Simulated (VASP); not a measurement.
Set up this calculation in VASP 6.6.1, as the native input.

```
Task                   : single point
Functional             : PBE
Potentials or basis    : VASP PAW PBE potentials, release 64 (In_d, Sb)
Cutoff                 : 500 eV
k mesh                 : 10 × 10 × 10
Occupations            : gaussian, width 0.01 eV
Spin                   : no spin polarisation
Dipole correction      : no
Further INCAR settings : ALGO = Normal; EDIFF = 1e-06; NBANDS = 16
```

The structure of InSb lies in POSCAR:

```
InSb
1.0
    0.0000000000      3.3173305675      3.3173305675
    3.3173305675      0.0000000000      3.3173305675
    3.3173305675      3.3173305675      0.0000000000
In Sb
1 1
Direct
    0.0000000000      0.0000000000      0.0000000000
    0.2500000000      0.2500000000      0.2500000000
```

The input as run:

INCAR

```
PREC = Accurate
ENCUT = 500
EDIFF = 1E-6
ISMEAR = 0
SIGMA = 0.01
LREAL = False
LASPH = True
NELM = 120
ALGO = Normal
ISIF = 2
LWAVE = False
LCHARG = False
GGA = PE
NBANDS = 16
GGA_COMPAT = False
```

KPOINTS

```
regular mesh
0
Gamma
  10 10 10
```

Potentials or basis: VASP PAW PBE potentials, release 64 (In_d, Sb).

Launch:

```console
$ cat potpaw_PBE.64/In_d/POTCAR potpaw_PBE.64/Sb/POTCAR > POTCAR
$ mpirun -np 1 vasp_std > vasp.out
```

Results of the run:

```json
{
 "Pressure": "0.0 GPa",
 "Band gap on the k mesh": "zero (filled and empty bands touch)"
}
```

Caveat: semilocal functionals underestimate gaps, and a narrow one can read as zero; spin-orbit coupling is left out, which moves the levels of the heavy elements.

Wall time 61 s on 1 thread of Intel Xeon 8481C, with other jobs on the host, peak memory 0.23 GiB.
